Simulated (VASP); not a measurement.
# Cr (P6_3/mmc) in VASP: further runs

Cr is run at these levels: LDA; tasks: single point.

Everything below comes from runs of VASP 6.6.1. Logs are shortened: lines on timing, memory, paths and dates and some standing lists are left out, and cuts for length are marked.

## Step 1: The cell of the first run

Symmetry: P6_3/mmc, No. 194, hexagonal system. Conventional cell: a = 2.677 Å, b = 2.677 Å, c = 4.350 Å, α = 90.00°, β = 90.00°, γ = 120.00°. Within 3.5 Å of Cr (site symmetry -6m2) lie 12 Cr at 2.67 to 2.68 Å.

This isn't the form of Cr at room conditions, which is bcc.

## Step 2: Single point, LDA, collinear spin, ferromagnetic start (13.50 Å³/atom)

The input, INCAR:

```
SYSTEM = Cr
  ALGO = Normal
  EDIFF = 1E-6
  ENCUT = 520
  ISIF = 2
  ISMEAR = -1
  ISPIN = 2
  LASPH = .TRUE.
  LCHARG = .TRUE.
  LELF = .TRUE.
  LMAXMIX = 4
  LORBIT = 11
  LREAL = .FALSE.
  LVHAR = .TRUE.
  LWAVE = .FALSE.
  MAGMOM = 3 3
  NBANDS = 23
  NELM = 150
  PREC = Accurate
  SIGMA = 0.05
```

The input, KPOINTS:

```
k-points
0
G
  11 11 6
  0 0 0
```

The input, POSCAR:

```
Cr
1.0
    2.6773198279      0.0000000000      0.0000000000
   -1.3386599139      2.3186269850      0.0000000000
    0.0000000000      0.0000000000      4.3503980991
Cr
2
Direct
    0.6666666667      0.3333333333      0.7500000000
    0.3333333333      0.6666666667      0.2500000000
```

Potentials or basis: VASP PAW LDA potentials, release 64 (Cr_pv).

Run with:

```
$ cat potpaw_LDA.64/Cr_pv/POTCAR > POTCAR
$ mpirun -np 1 vasp_std > vasp.out
```

OUTCAR:

```text
SYSTEM = Cr
   EDIFF = 1E-6
   ENCUT = 520
   ISIF = 2
   ISMEAR = -1
   ISPIN = 2
   LASPH = .TRUE.
   LORBIT = 11
   LREAL = .FALSE.
   NELM = 150
   PREC = Accurate

 ion  position               nearest neighbor table
   1  0.667  0.333  0.750-   2 2.67   2 2.67   2 2.67   2 2.67   2 2.67   2 2.67
   2  0.333  0.667  0.250-   1 2.67   1 2.67   1 2.67   1 2.67   1 2.67   1 2.67

  LATTYP: Found a hexagonal cell.
 ALAT       =     2.6773198279
 C/A-ratio  =     1.6249078850

  Lattice vectors:

 A1 = (   2.6773198279,   0.0000000000,   0.0000000000)
 A2 = (  -1.3386599139,   2.3186269850,   0.0000000000)
 A3 = (   0.0000000000,   0.0000000000,   4.3503980991)

Analysis of symmetry for initial positions (statically):
=====================================================================
 Subroutine PRICEL returns:
 Original cell was already a primitive cell.

 Routine SETGRP: Setting up the symmetry group for a
 hexagonal supercell.

 Subroutine GETGRP returns: Found 24 space group operations
 (whereof 12 operations were pure point group operations)
 out of a pool of 24 trial point group operations.

The static configuration has the point symmetry D_3d.
 The point group associated with its full space group is D_6h.

Analysis of symmetry for dynamics (positions and initial velocities):
=====================================================================
 Subroutine PRICEL returns:
 Original cell was already a primitive cell.

 Routine SETGRP: Setting up the symmetry group for a
 hexagonal supercell.

 Subroutine GETGRP returns: Found 24 space group operations
 (whereof 12 operations were pure point group operations)
 out of a pool of 24 trial point group operations.

The dynamic configuration has the point symmetry D_3d.
 The point group associated with its full space group is D_6h.

Analysis of structural, dynamic, and magnetic symmetry:
=====================================================================
 Subroutine PRICEL returns:
 Original cell was already a primitive cell.

 Routine SETGRP: Setting up the symmetry group for a
 hexagonal supercell.

 Subroutine GETGRP returns: Found 24 space group operations
 (whereof 12 operations were pure point group operations)
 out of a pool of 24 trial point group operations.

The overall configuration has the point symmetry D_3d.
 The point group associated with its full space group is D_6h.

 Subroutine INISYM returns: Found 24 space group operations
 (whereof 12 operations are pure point group operations),
 and found     1 'primitive' translations

----------------------------------------------------------------------------------------

                                     Primitive cell

  volume of cell :      27.0060

  direct lattice vectors                    reciprocal lattice vectors
     2.677319828  0.000000000  0.000000000     0.373507860  0.215644864  0.000000000
    -1.338659914  2.318626985  0.000000000     0.000000000  0.431289727  0.000000000
     0.000000000  0.000000000  4.350398099     0.000000000  0.000000000  0.229864021

  length of vectors
     2.677319828  2.677319828  4.350398099     0.431289727  0.431289727  0.229864021

  position of ions in fractional coordinates (direct lattice)
     0.666666667  0.333333333  0.750000000
     0.333333333  0.666666667  0.250000000

  ion indices of the primitive-cell ions
   primitive index   ion index
                 1           1
                 2           2

----------------------------------------------------------------------------------------

 KPOINTS: k-points

Automatic generation of k-mesh.
 Grid dimensions read from file:
 generate k-points for:   11   11    6

 Generating k-lattice:

  Cartesian coordinates                     Fractional coordinates (reciprocal lattice)
     0.033955260  0.019604079  0.000000000     0.090909091 -0.000000000  0.000000000
     0.000000000  0.039208157  0.000000000     0.000000000  0.090909091  0.000000000
     0.000000000  0.000000000  0.038310670     0.000000000  0.000000000  0.166666667

  Length of vectors
     0.039208157  0.039208157  0.038310670

  Shift w.r.t. Gamma in fractional coordinates (k-lattice)
     0.000000000  0.000000000  0.000000000

 Subroutine IBZKPT returns following result:
 ===========================================

 Found     64 irreducible k-points:

 Following reciprocal coordinates:
            Coordinates               Weight
  0.000000  0.000000  0.000000      1.000000
  0.090909 -0.000000  0.000000      6.000000
  0.181818 -0.000000  0.000000      6.000000
  0.272727 -0.000000  0.000000      6.000000
  0.363636 -0.000000  0.000000      6.000000
  0.454545 -0.000000  0.000000      6.000000
[... 16 lines left out ...]
  0.090909  0.090909  0.166667     12.000000
  0.181818  0.090909  0.166667     24.000000
 [... further k-points ...]
   k-points           NKPTS =     64   k-points in BZ     NKDIM =     64   number of bands    NBANDS=     23
   number of dos      NEDOS =    301   number of ions     NIONS =      2
   total plane-waves  NPLWV =  12800
   dimension x,y,z NGX =    20 NGY =   20 NGZ =   32
   dimension x,y,z NGXF=    40 NGYF=   40 NGZF=   64
   ions per type =               2
   NGX,Y,Z   is equivalent  to a cutoff of  12.42, 12.42, 12.23 a.u.
   NGXF,Y,Z  is equivalent  to a cutoff of  24.84, 24.84, 24.46 a.u.
 SYSTEM =  Cr
   PREC   = accura    normal or accurate (medium, high low for compatibility)
   ISTART =      0    job   : 0-new  1-cont  2-samecut
   ICHARG =      2    charge: 1-file 2-atom 10-const
   ISPIN  =      2    spin polarized calculation?
   LNONCOLLINEAR =      F non collinear calculations
   LSORBIT =      F    spin-orbit coupling
   LASPH  =      T    aspherical Exc in radial PAW
   ENCUT  =  520.0 eV  38.22 Ry    6.18 a.u.   4.98  4.98  8.09*2*pi/ulx,y,z
   NELM   =    150;   NELMIN=  2; NELMDL= -5     # of ELM steps
   EDIFF  = 0.1E-05   stopping-criterion for ELM
   LREAL  =      F    real-space projection
   EDIFFG = 0.1E-04   stopping-criterion for IOM
   NSW    =      0    number of steps for IOM
   IBRION =     -1    ionic relax: 0-MD 1-quasi-New 2-CG
   NFREE  =      0    steps in history (QN), initial steepest desc. (CG)
   ISIF   =      2    stress and relaxation
   ISYM   =      2    0-nonsym 1-usesym 2-fastsym
   POTIM  = 0.5000    time-step for ionic-motion
   TEBEG  =    0.0;   TEEND  =   0.0 temperature during run
   PSTRESS=    0.0 pullay stress
   NELECT =      24.0000    total number of electrons
   NUPDOWN=      -1.0000    fix difference up-down
   EMIN   =  10.00;   EMAX   =-10.00  energy-range for DOS
   EFERMI =   0.00;   METHOD = LEGACY
   ISMEAR =    -1;   SIGMA  =   0.05  broadening in eV -4-tet -1-fermi 0-gaus
   EFERMI_NEDOS =   21; number of points for ismear=-14 and -15
   IALGO  =     38    algorithm
   IMIX   =      4    mixing-type and parameters
     AMIX     =   0.40;   BMIX     =  1.00
     AMIX_MAG =   1.60;   BMIX_MAG =  1.00
  volume/ion in A,a.u.               =      13.50        91.12
  Fermi-wavevector in a.u.,A,eV,Ry     =   1.573953  2.974341 33.706111  2.477329
  Thomas-Fermi vector in A             =   2.675160
   LORBIT       =     11    0 simple, 1 ext, 2 COOP (PROOUT), +10 PAW based schemes
   GGA     = CA    functional components
   LHFCALC =     F    Hartree Fock is set to
   AEXX    =    0.0000 exact exchange contribution
   IVDW    =     0    specifies the selected vdW correction
   LEPSILON=     F    determine dielectric tensor
   LRPA    =     F    only Hartree local field effects (RPA)
 spin polarized calculation
  energy-cutoff  :      520.00
  volume of cell :       27.01
 maximum number of plane-waves:       756
 NGX is ok and might be reduce to    20

 number of electron      23.9999982 magnetization       0.1311469

 Free energy of the ion-electron system (eV)
  ---------------------------------------------------
  ext. energy  EPLUGINS =         0.00000000
  ---------------------------------------------------
  free energy    TOTEN  =       -19.72698082 eV

  energy without entropy =      -19.68339292  energy(sigma->0) =      -19.70518687

 E-fermi :   8.5335     XC(G=0): -13.0922

 val. band max:        8.5333797606   @ k =   0.1818  -0.0000   0.3333
 cond. band min:       8.5361898504   @ k =   0.0000   0.0000   0.1667
 fundamental gap:      0.0028100898
 Fermi energy:         8.5335279151

 spin component 1

 k-point     1 :       0.0000    0.0000    0.0000
  band No.  band energies     occupation
      1     -34.2183      1.00000
      2     -33.7489      1.00000
      3     -33.7489      1.00000
      4     -33.6709      1.00000
      5     -33.6709      1.00000
      6     -33.6399      1.00000
[... 15 lines left out ...]
     22      26.9076      0.00000
     23      29.5681      0.00000

 k-point     2 :       0.0909   -0.0000    0.0000
  band No.  band energies     occupation
      1     -34.2029      1.00000
      2     -33.7829      1.00000
      3     -33.7597      1.00000
      4     -33.7061      1.00000
      5     -33.6761      1.00000
      6     -33.6457      1.00000
[... 15 lines left out ...]
     22      26.2430      0.00000
     23      28.3506      0.00000

 k-point     3 :       0.1818   -0.0000    0.0000
  band No.  band energies     occupation
      1     -34.1596      1.00000
      2     -33.8746      1.00000
      3     -33.7989      1.00000
      4     -33.7879      1.00000
      5     -33.6910      1.00000
      6     -33.6633      1.00000
[... 15 lines left out ...]
     22      23.5187      0.00000
     23      26.8263      0.00000
[... 495 lines left out ...]
 k-point    23 :       0.0909    0.0909    0.1667
  band No.  band energies     occupation
      1     -34.1447      1.00000
      2     -33.8291      1.00000
      3     -33.8053      1.00000
      4     -33.7615      1.00000
      5     -33.6974      1.00000
      6     -33.6758      1.00000
[... 15 lines left out ...]
     22      24.9628      0.00000
     23      25.9450      0.00000

 k-point    24 :       0.1818    0.0909    0.1667
  band No.  band energies     occupation
      1     -34.1083      1.00000
      2     -33.9214      1.00000
      3     -33.8976      1.00000
      4     -33.8021      1.00000
      5     -33.7236      1.00000
      6     -33.6918      1.00000
[... 15 lines left out ...]
     22      22.2116      0.00000
     23      24.1187      0.00000

 [... further k-points ...]

 spin component 2

 k-point     1 :       0.0000    0.0000    0.0000
  band No.  band energies     occupation
      1     -34.1635      1.00000
      2     -33.6927      1.00000
      3     -33.6927      1.00000
      4     -33.6147      1.00000
      5     -33.6147      1.00000
      6     -33.5843      1.00000
[... 15 lines left out ...]
     22      26.9249      0.00000
     23      29.5881      0.00000

 k-point     2 :       0.0909   -0.0000    0.0000
  band No.  band energies     occupation
      1     -34.1482      1.00000
      2     -33.7268      1.00000
      3     -33.7036      1.00000
      4     -33.6500      1.00000
      5     -33.6199      1.00000
      6     -33.5900      1.00000
[... 15 lines left out ...]
     22      26.2658      0.00000
     23      28.3762      0.00000

 k-point     3 :       0.1818   -0.0000    0.0000
  band No.  band energies     occupation
      1     -34.1048      1.00000
      2     -33.8187      1.00000
      3     -33.7429      1.00000
      4     -33.7319      1.00000
      5     -33.6348      1.00000
      6     -33.6076      1.00000
[... 15 lines left out ...]
     22      23.5492      0.00000
     23      26.8567      0.00000
[... 495 lines left out ...]
 k-point    23 :       0.0909    0.0909    0.1667
  band No.  band energies     occupation
      1     -34.0899      1.00000
      2     -33.7731      1.00000
      3     -33.7494      1.00000
      4     -33.7055      1.00000
      5     -33.6412      1.00000
      6     -33.6201      1.00000
[... 15 lines left out ...]
     22      24.9898      0.00000
     23      25.9755      0.00000

 k-point    24 :       0.1818    0.0909    0.1667
  band No.  band energies     occupation
      1     -34.0533      1.00000
      2     -33.8656      1.00000
      3     -33.8418      1.00000
      4     -33.7460      1.00000
      5     -33.6674      1.00000
      6     -33.6361      1.00000
[... 15 lines left out ...]
     22      22.2435      0.00000
     23      24.1495      0.00000

 [... further k-points ...]

------------------------ aborting loop because EDIFF is reached ----------------------------------------

  FORCE on cell =-STRESS in cart. coord.  units (eV):
  Direction    XX          YY          ZZ          XY          YZ          ZX
  --------------------------------------------------------------------------------------
  -------------------------------------------------------------------------------------
  Total       -6.4263960     -6.4263960     -4.8501426     -0.0000000      0.0000000      0.0000000
  in kB     -381.2570843   -381.2570843   -287.7431195     -0.0000000      0.0000000      0.0000000
  external PRESSURE =    -350.0857627 kB  Pullay stress =       0.0000000 kB

 VOLUME and BASIS-vectors are now :
 -----------------------------------------------------------------------------
  energy-cutoff  :      520.00
  volume of cell :       27.01
      direct lattice vectors                 reciprocal lattice vectors
     2.677319828  0.000000000  0.000000000     0.373507860  0.215644864  0.000000000
    -1.338659914  2.318626985  0.000000000     0.000000000  0.431289727  0.000000000
     0.000000000  0.000000000  4.350398099     0.000000000  0.000000000  0.229864021

 POSITION                                       TOTAL-FORCE (eV/Angst)
 -----------------------------------------------------------------------------------
      1.33866      0.77288      3.26280         0.000000      0.000000      0.000000
     -0.00000      1.54575      1.08760        -0.000000      0.000000      0.000000
 -----------------------------------------------------------------------------------
    total drift:                               -0.000000      0.000000     -0.000000

  FREE ENERGIE OF THE ION-ELECTRON SYSTEM (eV)
  ---------------------------------------------------
  free  energy   TOTEN  =       -19.7269808239 eV

  energy  without entropy=      -19.6833929205  energy(sigma->0) =      -19.70518687

 total charge

# of ion       s       p       d       tot
------------------------------------------
    1        0.388   6.291   4.113  10.791
    2        0.388   6.291   4.113  10.791
--------------------------------------------------
tot          0.777  12.581   8.225  21.583

 magnetization (x)

# of ion       s       p       d       tot
------------------------------------------
    1        0.000   0.002   0.057   0.059
    2        0.000   0.002   0.057   0.059
--------------------------------------------------
tot          0.001   0.004   0.114   0.118
```

Run time: 91 s. Hardware: 1 thread of Intel Xeon Platinum 8375C at 2.90GHz (Ice Lake), shared host; peak memory 0.17 GiB.

Results:

| Quantity | Value |
| --- | --- |
| Free energy | -19.7270 eV |
| Pressure | -35.0 GPa |
| Net moment | 0.13 μB per cell |
| Site moments | Cr +0.06 μB |
| Valence electrons inside the program's atomic spheres | Cr 10.79 |

Caveat: the stress differs along the axes, from -38 to -29 GPa; an empty level that is flat over the whole mesh can mark a ghost state of the potentials, or a narrow d or f band.

## Step 3: Single point, LDA, collinear spin, ferromagnetic start (14.35 Å³/atom)

This run uses another cell than the first one, of 14.35 Å³/atom.

The input, INCAR:

```
PREC = Accurate
ENCUT = 520
EDIFF = 1E-6
ISMEAR = -1
SIGMA = 0.05
LREAL = False
LASPH = True
NELM = 150
ALGO = Normal
ISIF = 2
LWAVE = False
LCHARG = True
ISPIN = 2
MAGMOM = 3 3
LORBIT = 11
LMAXMIX = 4
LELF = True
LVHAR = True
NBANDS = 23
```

The input, KPOINTS:

```
regular mesh
0
Gamma
  11 11 6
```

The input, POSCAR:

```
Cr
1.0
    2.7319740337      0.0000000000      0.0000000000
   -1.3659870169      2.3659589157      0.0000000000
    0.0000000000      0.0000000000      4.4392061492
Cr
2
Direct
    0.6666666667      0.3333333333      0.7500000000
    0.3333333333      0.6666666667      0.2500000000
```

Potentials or basis: VASP PAW LDA potentials, release 64 (Cr_pv).

Run with:

```
$ cat potpaw_LDA.64/Cr_pv/POTCAR > POTCAR
$ mpirun -np 1 vasp_std > vasp.out
```

OUTCAR:

```text
PREC = Accurate
   ENCUT = 520
   EDIFF = 1E-6
   ISMEAR = -1
   LREAL = False
   LASPH = True
   NELM = 150
   ISIF = 2
   ISPIN = 2
   LORBIT = 11

 ion  position               nearest neighbor table
   1  0.667  0.333  0.750-   2 2.72   2 2.72   2 2.72   2 2.72   2 2.72   2 2.72
   2  0.333  0.667  0.250-   1 2.72   1 2.72   1 2.72   1 2.72   1 2.72   1 2.72

  LATTYP: Found a hexagonal cell.
 ALAT       =     2.7319740337
 C/A-ratio  =     1.6249078851

  Lattice vectors:

 A1 = (   2.7319740337,   0.0000000000,   0.0000000000)
 A2 = (  -1.3659870169,   2.3659589157,   0.0000000000)
 A3 = (   0.0000000000,   0.0000000000,   4.4392061492)
[... 1463 lines left out ...]

 VOLUME and BASIS-vectors are now :
 -----------------------------------------------------------------------------
  energy-cutoff  :      520.00
  volume of cell :       28.69
      direct lattice vectors                 reciprocal lattice vectors
     2.731974034  0.000000000  0.000000000     0.366035690  0.211330804  0.000000000
    -1.365987017  2.365958916  0.000000000     0.000000000  0.422661608  0.000000000
     0.000000000  0.000000000  4.439206149     0.000000000  0.000000000  0.225265502

 POSITION                                       TOTAL-FORCE (eV/Angst)
 -----------------------------------------------------------------------------------
      1.36599      0.78865      3.32940        -0.000000      0.000000      0.000000
     -0.00000      1.57731      1.10980         0.000000     -0.000000      0.000000
 -----------------------------------------------------------------------------------
    total drift:                               -0.000000      0.000000     -0.000000

  FREE ENERGIE OF THE ION-ELECTRON SYSTEM (eV)
  ---------------------------------------------------
  free  energy   TOTEN  =       -19.3275435138 eV

  energy  without entropy=      -19.2833997158  energy(sigma->0) =      -19.30547161

 total charge

# of ion       s       p       d       tot
------------------------------------------
    1        0.372   6.263   4.066  10.701
    2        0.372   6.263   4.066  10.701
--------------------------------------------------
tot          0.743  12.526   8.132  21.402

 magnetization (x)

# of ion       s       p       d       tot
------------------------------------------
    1        0.002   0.011   0.390   0.403
    2        0.002   0.011   0.390   0.403
--------------------------------------------------
tot          0.003   0.022   0.781   0.806
```

Wall time 79 s (1 thread of Intel Xeon Platinum 8375C at 2.90GHz (Ice Lake), shared host); peak memory 0.17 GiB.

What came out:

- Free energy: -19.3275 eV
- Pressure: -40.1 GPa
- Net moment: 0.87 μB per cell
- Site moments: Cr +0.40 μB
- Valence electrons inside the program's atomic spheres: Cr 10.70

Stress tensor (GPa, compression positive):
```
-42.38   0.00   0.00
  0.00 -42.38   0.00
  0.00   0.00 -35.63
```

Caveat: the stress differs along the axes, from -42 to -36 GPa; an empty level that is flat over the whole mesh can mark a ghost state of the potentials, or a narrow d or f band.
